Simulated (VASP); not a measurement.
# CrO2 (P-3m1) in VASP: a series of runs

CrO2 is run at these levels: PBEsol; tasks: single point.

Everything below comes from runs of VASP 6.6.1. Logs are shortened: lines on timing, memory, paths and dates and some standing lists are left out, and cuts for length are marked.

## 1. The cell of the first run

It takes space group P-3m1 (No. 164, trigonal). The conventional cell has a = 2.856 Å, b = 2.856 Å, c = 4.778 Å, α = 90.00°, β = 90.00°, γ = 120.00°. Cr (site symmetry -3m) has 6 O at 1.90 Å within 2.5 Å. Within 2.6 Å of O (site symmetry 3m) lie 3 Cr at 1.90 Å and 3 O at 2.51 Å.

## 2. Single point, PBEsol, collinear spin, ferromagnetic start (11.25 Å³/atom)

File INCAR:

```
PREC = Accurate
ENCUT = 700
EDIFF = 1E-6
ISMEAR = 0
SIGMA = 0.05
LREAL = F
LASPH = T
NELM = 200
ALGO = Normal
ISIF = 2
LWAVE = F
LCHARG = F
ISPIN = 2
MAGMOM = 1.87 0 0
LORBIT = 11
LMAXMIX = 4
GGA = PS
NBANDS = 24
GGA_COMPAT = F
```

File KPOINTS:

```
regular mesh
0
Gamma
  12 12 6
```

File POSCAR:

```
CrO2
1.0
    2.8556714723      0.0000000000      0.0000000000
   -1.4278357361      2.4730840399      0.0000000000
    0.0000000000      0.0000000000      4.7779475610
Cr O
1 2
Direct
    0.0000000000      0.0000000000      0.0000000000
    0.3333333333      0.6666666667      0.1977951062
    0.6666666667      0.3333333333      0.8022048938
```

Potentials or basis: VASP PAW PBE potentials, release 64 (Cr_sv, O).

The run is started by

```console
$ cat potpaw_PBE.64/Cr_sv/POTCAR potpaw_PBE.64/O/POTCAR > POTCAR
$ mpirun -np 1 vasp_std > vasp.out
```

OUTCAR:

```text
PREC = Accurate
   ENCUT = 700
   EDIFF = 1E-6
   ISMEAR = 0
   LREAL = F
   LASPH = T
   NELM = 200
   ISIF = 2
   ISPIN = 2
   LORBIT = 11
   GGA = PS

 ion  position               nearest neighbor table
   1  0.000  0.000  0.000-   2 1.90   3 1.90   2 1.90   3 1.90   3 1.90   2 1.90
   2  0.333  0.667  0.198-   1 1.90   1 1.90   1 1.90
   3  0.667  0.333  0.802-   1 1.90   1 1.90   1 1.90

  LATTYP: Found a hexagonal cell.
 ALAT       =     2.8556714723
 C/A-ratio  =     1.6731432895

  Lattice vectors:

 A1 = (   2.8556714723,   0.0000000000,   0.0000000000)
 A2 = (  -1.4278357361,   2.4730840399,   0.0000000000)
 A3 = (   0.0000000000,   0.0000000000,   4.7779475610)

Analysis of symmetry for initial positions (statically):
=====================================================================
 Subroutine PRICEL returns:
 Original cell was already a primitive cell.

 Routine SETGRP: Setting up the symmetry group for a
 hexagonal supercell.

 Subroutine GETGRP returns: Found 12 space group operations
 (whereof 12 operations were pure point group operations)
 out of a pool of 24 trial point group operations.

The static configuration has the point symmetry D_3d.

Analysis of symmetry for dynamics (positions and initial velocities):
=====================================================================
 Subroutine PRICEL returns:
 Original cell was already a primitive cell.

 Routine SETGRP: Setting up the symmetry group for a
 hexagonal supercell.

 Subroutine GETGRP returns: Found 12 space group operations
 (whereof 12 operations were pure point group operations)
 out of a pool of 24 trial point group operations.

The dynamic configuration has the point symmetry D_3d.

Analysis of structural, dynamic, and magnetic symmetry:
=====================================================================
 Subroutine PRICEL returns:
 Original cell was already a primitive cell.

 Routine SETGRP: Setting up the symmetry group for a
 hexagonal supercell.

 Subroutine GETGRP returns: Found 12 space group operations
 (whereof 12 operations were pure point group operations)
 out of a pool of 24 trial point group operations.

The overall configuration has the point symmetry D_3d.

 Subroutine INISYM returns: Found 12 space group operations
 (whereof 12 operations are pure point group operations),
 and found     1 'primitive' translations

----------------------------------------------------------------------------------------

                                     Primitive cell

  volume of cell :      33.7434

  direct lattice vectors                    reciprocal lattice vectors
     2.855671472  0.000000000  0.000000000     0.350180338  0.202176712  0.000000000
    -1.427835736  2.473084040  0.000000000     0.000000000  0.404353424  0.000000000
     0.000000000  0.000000000  4.777947561     0.000000000  0.000000000  0.209294888

  length of vectors
     2.855671472  2.855671472  4.777947561     0.404353424  0.404353424  0.209294888

  position of ions in fractional coordinates (direct lattice)
     0.000000000  0.000000000  0.000000000
     0.333333333  0.666666667  0.197795106
     0.666666667  0.333333333  0.802204894

  ion indices of the primitive-cell ions
   primitive index   ion index
                 1           1
                 2           2
                 3           3

----------------------------------------------------------------------------------------

 KPOINTS: regular mesh

Automatic generation of k-mesh.
 Grid dimensions read from file:
 generate k-points for:   12   12    6

 Generating k-lattice:

  Cartesian coordinates                     Fractional coordinates (reciprocal lattice)
     0.029181695  0.016848059  0.000000000     0.083333333  0.000000000  0.000000000
     0.000000000  0.033696119  0.000000000     0.000000000  0.083333333  0.000000000
     0.000000000  0.000000000  0.034882481     0.000000000  0.000000000  0.166666667

  Length of vectors
     0.033696119  0.033696119  0.034882481

  Shift w.r.t. Gamma in fractional coordinates (k-lattice)
     0.000000000  0.000000000  0.000000000

 Subroutine IBZKPT returns following result:
 ===========================================

 Found    100 irreducible k-points:

 Following reciprocal coordinates:
            Coordinates               Weight
  0.000000  0.000000  0.000000      1.000000
  0.083333  0.000000  0.000000      6.000000
  0.166667  0.000000  0.000000      6.000000
  0.250000  0.000000  0.000000      6.000000
  0.333333  0.000000  0.000000      6.000000
  0.416667 -0.000000  0.000000      6.000000
[... 16 lines left out ...]
  0.166667  0.000000  0.166667      6.000000
  0.000000  0.166667  0.166667      6.000000
 [... further k-points ...]
   k-points           NKPTS =    100   k-points in BZ     NKDIM =    100   number of bands    NBANDS=     24
   number of dos      NEDOS =    301   number of ions     NIONS =      3
   total plane-waves  NPLWV =  32928
   dimension x,y,z NGX =    28 NGY =   28 NGZ =   42
   dimension x,y,z NGXF=    56 NGYF=   56 NGZF=   84
   ions per type =               1   2
   NGX,Y,Z   is equivalent  to a cutoff of  16.30, 16.30, 14.61 a.u.
   NGXF,Y,Z  is equivalent  to a cutoff of  32.60, 32.60, 29.23 a.u.
 SYSTEM =  unknown system
   PREC   = accura    normal or accurate (medium, high low for compatibility)
   ISTART =      0    job   : 0-new  1-cont  2-samecut
   ICHARG =      2    charge: 1-file 2-atom 10-const
   ISPIN  =      2    spin polarized calculation?
   LNONCOLLINEAR =      F non collinear calculations
   LSORBIT =      F    spin-orbit coupling
   LASPH  =      T    aspherical Exc in radial PAW
   ENCUT  =  700.0 eV  51.45 Ry    7.17 a.u.   6.16  6.16 10.31*2*pi/ulx,y,z
   NELM   =    200;   NELMIN=  2; NELMDL= -5     # of ELM steps
   EDIFF  = 0.1E-05   stopping-criterion for ELM
   LREAL  =      F    real-space projection
   EDIFFG = 0.1E-04   stopping-criterion for IOM
   NSW    =      0    number of steps for IOM
   IBRION =     -1    ionic relax: 0-MD 1-quasi-New 2-CG
   NFREE  =      0    steps in history (QN), initial steepest desc. (CG)
   ISIF   =      2    stress and relaxation
   ISYM   =      2    0-nonsym 1-usesym 2-fastsym
   POTIM  = 0.5000    time-step for ionic-motion
   TEBEG  =    0.0;   TEEND  =   0.0 temperature during run
   PSTRESS=    0.0 pullay stress
   NELECT =      26.0000    total number of electrons
   NUPDOWN=      -1.0000    fix difference up-down
   EMIN   =  10.00;   EMAX   =-10.00  energy-range for DOS
   EFERMI =   0.00;   METHOD = LEGACY
   ISMEAR =     0;   SIGMA  =   0.05  broadening in eV -4-tet -1-fermi 0-gaus
   EFERMI_NEDOS =   21; number of points for ismear=-14 and -15
   IALGO  =     38    algorithm
   IMIX   =      4    mixing-type and parameters
     AMIX     =   0.40;   BMIX     =  1.00
     AMIX_MAG =   1.60;   BMIX_MAG =  1.00
  volume/ion in A,a.u.               =      11.25        75.90
  Fermi-wavevector in a.u.,A,eV,Ry     =   1.500847  2.836190 30.647694  2.252542
  Thomas-Fermi vector in A             =   2.612294
   LORBIT       =     11    0 simple, 1 ext, 2 COOP (PROOUT), +10 PAW based schemes
   GGA     = PS    functional components
   LHFCALC =     F    Hartree Fock is set to
   AEXX    =    0.0000 exact exchange contribution
   IVDW    =     0    specifies the selected vdW correction
   LEPSILON=     F    determine dielectric tensor
   LRPA    =     F    only Hartree local field effects (RPA)
 spin polarized calculation
 Gauss-broadening in eV      SIGMA  =   0.05
  energy-cutoff  :      700.00
  volume of cell :       33.74
 maximum number of plane-waves:      1436
 NGX is ok and might be reduce to    28

 number of electron      25.9999993 magnetization       2.0000657

 Free energy of the ion-electron system (eV)
  ---------------------------------------------------
  ext. energy  EPLUGINS =         0.00000000
  ---------------------------------------------------
  free energy    TOTEN  =       -26.13840067 eV

  energy without entropy =      -26.13657553  energy(sigma->0) =      -26.13748810

 E-fermi :   4.6079     XC(G=0): -10.8089

 val. band max:        4.5912600812   @ k =   0.5000   0.0000   0.0000
 cond. band min:       4.6126066246   @ k =   0.4167   0.0833   0.5000
 fundamental gap:      0.0213465433
 Fermi energy:         4.6079379304

 spin component 1

 k-point     1 :       0.0000    0.0000    0.0000
  band No.  band energies     occupation
      1     -68.6022      1.00000
      2     -40.0193      1.00000
      3     -39.9111      1.00000
      4     -39.9111      1.00000
      5     -15.2546      1.00000
      6     -12.9575      1.00000
[... 16 lines left out ...]
     23      25.0735      0.00000
     24      27.9192      0.00000

 k-point     2 :       0.0833    0.0000    0.0000
  band No.  band energies     occupation
      1     -68.5998      1.00000
      2     -40.0158      1.00000
      3     -39.9314      1.00000
      4     -39.9155      1.00000
      5     -15.1584      1.00000
      6     -12.9938      1.00000
[... 16 lines left out ...]
     23      24.5590      0.00000
     24      28.2374      0.00000

 k-point     3 :       0.1667    0.0000    0.0000
  band No.  band energies     occupation
      1     -68.5932      1.00000
      2     -40.0062      1.00000
      3     -39.9861      1.00000
      4     -39.9273      1.00000
      5     -14.8892      1.00000
      6     -13.0922      1.00000
[... 16 lines left out ...]
     23      25.0964      0.00000
     24      26.6692      0.00000
[... 514 lines left out ...]
 k-point    23 :       0.1667    0.0000    0.1667
  band No.  band energies     occupation
      1     -68.5932      1.00000
      2     -40.0063      1.00000
      3     -39.9861      1.00000
      4     -39.9273      1.00000
      5     -14.8699      1.00000
      6     -13.1213      1.00000
[... 16 lines left out ...]
     23      25.1351      0.00000
     24      26.3512      0.00000

 k-point    24 :       0.0000    0.1667    0.1667
  band No.  band energies     occupation
      1     -68.5932      1.00000
      2     -40.0063      1.00000
      3     -39.9861      1.00000
      4     -39.9273      1.00000
      5     -14.8725      1.00000
      6     -13.1166      1.00000
[... 16 lines left out ...]
     23      25.1126      0.00000
     24      25.2672      0.00000

 [... further k-points ...]

 spin component 2

 k-point     1 :       0.0000    0.0000    0.0000
  band No.  band energies     occupation
      1     -66.4160      1.00000
      2     -37.8490      1.00000
      3     -37.7817      1.00000
      4     -37.7817      1.00000
      5     -15.2179      1.00000
      6     -12.9828      1.00000
[... 16 lines left out ...]
     23      25.4771      0.00000
     24      28.6411      0.00000

 k-point     2 :       0.0833    0.0000    0.0000
  band No.  band energies     occupation
      1     -66.4134      1.00000
      2     -37.8448      1.00000
      3     -37.8047      1.00000
      4     -37.7865      1.00000
      5     -15.1225      1.00000
      6     -13.0179      1.00000
[... 16 lines left out ...]
     23      25.0751      0.00000
     24      28.6689      0.00000

 k-point     3 :       0.1667    0.0000    0.0000
  band No.  band energies     occupation
      1     -66.4062      1.00000
      2     -37.8674      1.00000
      3     -37.8326      1.00000
      4     -37.7995      1.00000
      5     -14.8563      1.00000
      6     -13.1130      1.00000
[... 16 lines left out ...]
     23      25.6827      0.00000
     24      26.9241      0.00000
[... 514 lines left out ...]
 k-point    23 :       0.1667    0.0000    0.1667
  band No.  band energies     occupation
      1     -66.4062      1.00000
      2     -37.8674      1.00000
      3     -37.8326      1.00000
      4     -37.7995      1.00000
      5     -14.8367      1.00000
      6     -13.1418      1.00000
[... 16 lines left out ...]
     23      25.7620      0.00000
     24      26.7183      0.00000

 k-point    24 :       0.0000    0.1667    0.1667
  band No.  band energies     occupation
      1     -66.4062      1.00000
      2     -37.8674      1.00000
      3     -37.8326      1.00000
      4     -37.7995      1.00000
      5     -14.8395      1.00000
      6     -13.1371      1.00000
[... 16 lines left out ...]
     23      25.5505      0.00000
     24      25.6834      0.00000

 [... further k-points ...]

------------------------ aborting loop because EDIFF is reached ----------------------------------------

  FORCE on cell =-STRESS in cart. coord.  units (eV):
  Direction    XX          YY          ZZ          XY          YZ          ZX
  --------------------------------------------------------------------------------------
  -------------------------------------------------------------------------------------
  Total       -0.0235035     -0.0235035     -0.0884280     -0.0000000     -0.0000000      0.0000000
  in kB       -1.1159752     -1.1159752     -4.1986722     -0.0000000     -0.0000000      0.0000000
  external PRESSURE =      -2.1435409 kB  Pullay stress =       0.0000000 kB

 VOLUME and BASIS-vectors are now :
 -----------------------------------------------------------------------------
  energy-cutoff  :      700.00
  volume of cell :       33.74
      direct lattice vectors                 reciprocal lattice vectors
     2.855671472  0.000000000  0.000000000     0.350180338  0.202176712  0.000000000
    -1.427835736  2.473084040  0.000000000     0.000000000  0.404353424  0.000000000
     0.000000000  0.000000000  4.777947561     0.000000000  0.000000000  0.209294888

 POSITION                                       TOTAL-FORCE (eV/Angst)
 -----------------------------------------------------------------------------------
      0.00000      0.00000      0.00000        -0.000000      0.000000      0.000000
     -0.00000      1.64872      0.94505         0.000000      0.000000     -0.019320
      1.42784      0.82436      3.83289        -0.000000     -0.000000      0.019320
 -----------------------------------------------------------------------------------
    total drift:                                0.000000     -0.000000      0.000000

  FREE ENERGIE OF THE ION-ELECTRON SYSTEM (eV)
  ---------------------------------------------------
  free  energy   TOTEN  =       -26.1384006673 eV

  energy  without entropy=      -26.1365755279  energy(sigma->0) =      -26.13748810

 total charge

# of ion       s       p       d       tot
------------------------------------------
    1        2.160   6.054   3.424  11.637
    2        1.572   3.427   0.000   4.999
    3        1.572   3.427   0.000   4.999
--------------------------------------------------
tot          5.304  12.908   3.424  21.636

 magnetization (x)

# of ion       s       p       d       tot
------------------------------------------
    1        0.013   0.009   1.880   1.902
    2        0.000  -0.045   0.000  -0.045
    3        0.000  -0.045   0.000  -0.045
--------------------------------------------------
tot          0.013  -0.082   1.880   1.811
```

Wall time 9.8 min (1 thread of Intel Xeon Platinum 8259CL at 2.50GHz (Skylake/Cascade Lake), shared host); peak memory 0.32 GiB.

What came out:

| Property | Result |
| --- | --- |
| Free energy | -26.1384 eV |
| Pressure | -0.2 GPa |
| Largest force | 0.019 eV/Å |
| Band gap on the k mesh | zero (filled and empty bands overlap) |
| Net moment | 2.00 μB per cell |
| Site moments | Cr +1.90; O -0.04 μB |
| Valence electrons inside the program's atomic spheres | Cr 11.64; O 5.00 |

Forces in eV/Å, atoms in the order of the input:
```
Cr   0.000  0.000  0.000
O    0.000  0.000 -0.019
O    0.000  0.000  0.019
```

Levels at points of the mesh, in eV from the Fermi level:
Spin up:
```
           k point  band 10  band 11  band 12  band 13  band 14  band 15  band 16  band 17  band 18  band 19
(0.00, 0.00, 0.00)    -1.80    -1.80    -1.76    -1.36    -1.36     0.64     3.72     3.72     6.63     9.99
(0.50, 0.00, 0.00)    -4.16    -3.24    -2.73    -0.77    -0.57    -0.02     3.09     3.60    11.20    12.19
(0.00, 0.00, 0.50)    -2.84    -1.83    -1.83    -1.36    -1.36     0.84     3.75     3.75     8.51     9.18
(0.50, 0.00, 0.50)    -3.99    -3.17    -2.25    -0.83    -0.57    -0.07     3.09     3.54    10.44    12.68
```
Spin down:
| k point | band 8 | band 9 | band 10 | band 11 | band 12 | band 13 | band 14 | band 15 | band 16 | band 17 |
| --- | --- | --- | --- | --- | --- | --- | --- | --- | --- | --- |
| (0.00, 0.00, 0.00) | -5.54 | -5.54 | -1.84 | -1.84 | -1.82 | 0.89 | 0.89 | 2.50 | 4.66 | 4.66 |
| (0.50, 0.00, 0.00) | -4.73 | -4.69 | -3.68 | -3.21 | -2.75 | 1.12 | 1.85 | 2.03 | 4.18 | 4.60 |
| (0.00, 0.00, 0.50) | -5.53 | -5.31 | -2.89 | -1.87 | -1.87 | 0.89 | 0.89 | 2.60 | 4.69 | 4.69 |
| (0.50, 0.00, 0.50) | -5.01 | -4.73 | -3.54 | -3.14 | -2.27 | 1.09 | 1.84 | 2.02 | 4.17 | 4.55 |

Caveat: the PAW data sets were made with another functional, which shifts forces and pressure a little; a cell with one magnetic atom can't hold antiferromagnetic order, which such compounds often take; semilocal functionals often make such compounds metallic where correlation or magnetic order opens a gap, which also shifts bond lengths. With open d or f shells a metallic result of PBEsol can be an artefact of self-interaction; +U or a hybrid may open a gap.

## 3. Single point, PBEsol, collinear spin, ferromagnetic start (11.02 Å³/atom)

This run uses another cell than the first one, of 11.02 Å³/atom.

File INCAR:

```
SYSTEM = CrO2
ALGO = Normal
EDIFF = 1E-6
ENCUT = 700
GGA = PS
GGA_COMPAT = .FALSE.
ISIF = 2
ISMEAR = 0
ISPIN = 2
LASPH = .TRUE.
LCHARG = .FALSE.
LMAXMIX = 4
LORBIT = 11
LREAL = .FALSE.
LWAVE = .FALSE.
MAGMOM = 1.87 0 0
NBANDS = 24
NELM = 200
PREC = Accurate
SIGMA = 0.05
```

File KPOINTS:

```
k-points
0
G
  12 12 6
  0 0 0
```

File POSCAR:

```
CrO2
1.0
    2.8545416562      0.0000000000      0.0000000000
   -1.4272708281      2.4721055904      0.0000000000
    0.0000000000      0.0000000000      4.6841441579
Cr O
1 2
Direct
    0.0000000000      0.0000000000      0.0000000000
    0.3333333333      0.6666666667      0.2018136892
    0.6666666667      0.3333333333      0.7981863108
```

Potentials or basis: VASP PAW PBE potentials, release 64 (Cr_sv, O).

The run is started by

```console
$ cat potpaw_PBE.64/Cr_sv/POTCAR potpaw_PBE.64/O/POTCAR > POTCAR
$ mpirun -np 1 vasp_std > vasp.out
```

It took 3 min on 1 thread of Intel Xeon Platinum 8488C (Sapphire Rapids), shared host; peak memory 0.32 GiB.

Results (log left out):

```yaml
Free_energy: -26.1370 eV
Pressure: 0.0 GPa
Largest_force: 0.018 eV/Å
Band_gap_on_the_k_mesh: zero (filled and empty bands overlap)
Net_moment: 2.00 μB per cell
Site_moments: Cr +1.90; O -0.04 μB
Valence_electrons_inside_the_program's_atomic_spheres: Cr 11.64; O 5.00
```

Forces on the atoms (eV/Å):
```
Cr   0.000  0.000  0.000
O    0.000  0.000 -0.018
O    0.000  0.000  0.018
```

Stress tensor (GPa, compression positive):
```
 0.10  0.00  0.00
 0.00  0.10  0.00
 0.00  0.00 -0.21
```

Levels at points of the mesh, in eV from the Fermi level:
Spin up:
| k point | band 12 | band 13 | band 14 | band 15 | band 16 | band 17 |
| --- | --- | --- | --- | --- | --- | --- |
| (0.00, 0.00, 0.00) | -1.69 | -1.36 | -1.36 | 0.63 | 3.71 | 3.71 |
| (0.50, 0.00, 0.00) | -2.78 | -0.77 | -0.56 | -0.01 | 3.09 | 3.61 |
| (0.00, 0.00, 0.50) | -1.83 | -1.37 | -1.37 | 0.85 | 3.76 | 3.76 |
| (0.50, 0.00, 0.50) | -2.22 | -0.83 | -0.56 | -0.07 | 3.09 | 3.54 |
Spin down:
```tsv
k point	band 10	band 11	band 12	band 13	band 14	band 15
(0.00, 0.00, 0.00)	-1.84	-1.84	-1.75	0.89	0.89	2.50
(0.50, 0.00, 0.00)	-3.70	-3.22	-2.80	1.11	1.85	2.03
(0.00, 0.00, 0.50)	-2.96	-1.88	-1.88	0.89	0.89	2.61
(0.50, 0.00, 0.50)	-3.54	-3.14	-2.23	1.08	1.84	2.02
```

Caveat: the PAW data sets were made with another functional, which shifts forces and pressure a little; a cell with one magnetic atom can't hold antiferromagnetic order, which such compounds often take; semilocal functionals often make such compounds metallic where correlation or magnetic order opens a gap, which also shifts bond lengths.

The gap in the log of VASP goes by the Fermi energy; the results here count the filled bands.